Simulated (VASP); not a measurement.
ZnF2, 3 atoms in the cell. It takes space group Fm-3m (No. 225, cubic). Conventional cell: a = 4.595 Å, b = 4.595 Å, c = 4.595 Å, α = 90.00°, β = 90.00°, γ = 90.00°. Within 2.6 Å of Zn (site symmetry m-3m) lie 8 F at 1.99 Å. Within 2.6 Å of F (site symmetry -43m) lie 4 Zn at 1.99 Å and 6 F at 2.30 Å. 

```yaml
Program: VASP 6.6.1
Task: single point
Functional: PBE
Potentials_or_basis: VASP PAW PBE potentials, release 64 (Zn, F)
Cutoff: 600 eV
k_mesh: 8 × 8 × 8
Occupations: gaussian, width 0.01 eV
Spin: no spin polarisation
Dipole_correction: no
Further_INCAR_settings: ALGO = Normal; EDIFF = 1e-06; NBANDS = 20
```

Potentials or basis: VASP PAW PBE potentials, release 64 (Zn, F).

Launch:

```sh
$ cat potpaw_PBE.64/Zn/POTCAR potpaw_PBE.64/F/POTCAR > POTCAR
$ mpirun -np 1 vasp_std > vasp.out
```

Hardware: 1 thread of Intel(R) Xeon(R) Platinum 8259CL CPU @ 2.50GHz (Skylake/Cascade Lake) (shared host).

Question: How long does it take, and how much memory?

Answer: It took 24 s on 1 thread of Intel(R) Xeon(R) Platinum 8259CL CPU @ 2.50GHz (Skylake/Cascade Lake), on a shared host, peak memory 0.16 GiB. Counts: scf iterations 14, k points 29.
